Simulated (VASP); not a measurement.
A run of VASP 6.6.1 is set up as follows.

The input INCAR:

```
SYSTEM = SiRu
PREC     = Accurate       ! precision mode
ENCUT    = 500            ! plane-wave cutoff, eV
EDIFF    = 1E-6           ! SCF threshold, eV
ISMEAR   = 0              ! smearing method
SIGMA    = 0.1            ! smearing width, eV
LREAL    = .False.        ! projectors in reciprocal space
LASPH    = .True.         ! aspherical terms in the spheres
NELM     = 120            ! most SCF steps
ALGO     = Normal         ! electronic algorithm
ISIF     = 2              ! what is computed and relaxed
LWAVE    = .False.        ! write WAVECAR
LCHARG   = .False.        ! write CHGCAR
GGA      = PE             ! functional
NBANDS   = 16             ! bands
GGA_COMPAT= .False.
```

File KPOINTS:

```
Automatic mesh
0
Gamma
  18 18 18
  0 0 0
```

The input POSCAR:

```
SiRu
1.0
    2.9365202287      0.0000000000      0.0000000000
    0.0000000000      2.9365202287      0.0000000000
    0.0000000000      0.0000000000      2.9365202287
Si Ru
1 1
Direct
    0.5000000000      0.5000000000      0.5000000000
    0.0000000000      0.0000000000      0.0000000000
```

Potentials or basis: VASP PAW PBE potentials, release 64 (Si, Ru_pv).

The run is started by

```sh
$ cat potpaw_PBE.64/Si/POTCAR potpaw_PBE.64/Ru_pv/POTCAR > POTCAR
$ mpirun -np 1 vasp_std > vasp.out
```

What does it give for the band gap on the k mesh?

Zero (bands 9 and 10 overlap by 1.19 eV).

Predict the pressure.

0.0 GPa.

Run time: the PBE single point behind this (2 atoms in its input) took 80 s of wall time on one MPI rank of Intel Xeon 8259CL. The host was shared with other jobs.
